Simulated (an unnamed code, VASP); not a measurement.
# Nb: VASP beside the unnamed code

The input INCAR:

```
SYSTEM = Nb
PREC = Accurate
ENCUT = 520
EDIFF = 1E-6
ISMEAR = -1
SIGMA = 0.1
LREAL = .False.
LASPH = .True.
NELM = 60
ALGO = Normal
ISIF = 2
LWAVE = .False.
LCHARG = .False.
GGA = RE
NBANDS = 26
```

File KPOINTS:

```
Automatic mesh
0
Gamma
  9 9 13
  0 0 0
```

File POSCAR:

```
Nb
1.0
    4.9035572702      0.0000000000      0.0000000000
   -2.4517786351      4.2466051649      0.0000000000
    0.0000000000      0.0000000000      2.6990118700
Nb
3
Direct
    1.0000000000      1.0000000000      0.0000000000
    0.3333333333      0.6666666667      0.5000000000
    0.6666666667      0.3333333333      0.5000000000
```

Input for the unnamed code:

```yaml
crystal:
  lattice:
    - [4.9035572702, 0.0, 0.0]
    - [-2.4517786351, 4.2466051649, 0.0]
    - [0.0, 0.0, 2.69901187]
  atoms:
    - { symbol: Nb, position: [1.0, 1.0, 0.0] }
    - { symbol: Nb, position: [0.3333333333, 0.6666666667, 0.5] }
    - { symbol: Nb, position: [0.6666666667, 0.3333333333, 0.5] }
hamiltonian:
  xc: revpbe
  pseudopotentials:
    kind: paw
    paw:
      Nb: "pseudopotentials/Nb.paw"
basis:
  ecutwfc: 420
  fft_grid_basis: typed
kpoints:
  mp_grid: { grid: [9, 9, 13], shift: [0, 0, 0] }
magnetization:
  spin_polarized: false
scf:
  occupations: { method: fermi_dirac, width: 0.1 }
  lower_state_search: "off"
output:
  stress: true
```

Alike in both runs: task single point; functional revPBE; k mesh 9 × 9 × 13; occupations fermi-dirac, width 0.1 eV; no spin polarisation.

|  | VASP | unnamed code |
| --- | --- | --- |
| version | VASP 6.6.1 | unnamed code |
| potentials or method | VASP PAW PBE potentials, release 64 (Nb_sv) | plane waves (420 eV) with PAW, scalar-relativistic |
| plane-wave cutoff (eV) | 520 | 420 |
| valence electrons in the cell | 39 | 39 |

```tsv
	VASP	unnamed code	unnamed code less VASP
pressure (GPa)	-0.3	0.0	+0.31
traceless stress, the component that is largest in VASP (GPa)	-0.67	-0.72	-0.052
```

VASP's potentials were made for PBE, not for revPBE.

Run times:

|  | VASP | unnamed code |
| --- | --- | --- |
| wall time | not given | 2.5 s |
| run on | 1 core | 2 threads |
| processor | Intel Xeon 6975P-C (Granite Rapids) | Arm Neoverse V1 |
| launch command | `mpirun -np 1 vasp_std > vasp.out` | `dft run input.yaml --threads 2 --pin off --max-ram 5120MiB --backend cpu --events-out ev --progress --plain --runs-dir out` |

Each time is that of a single run on a host shared with other jobs, which can slow it. A run may also have computed things that aren't shown. The unnamed code was a development build. These times show the scale of the cost.
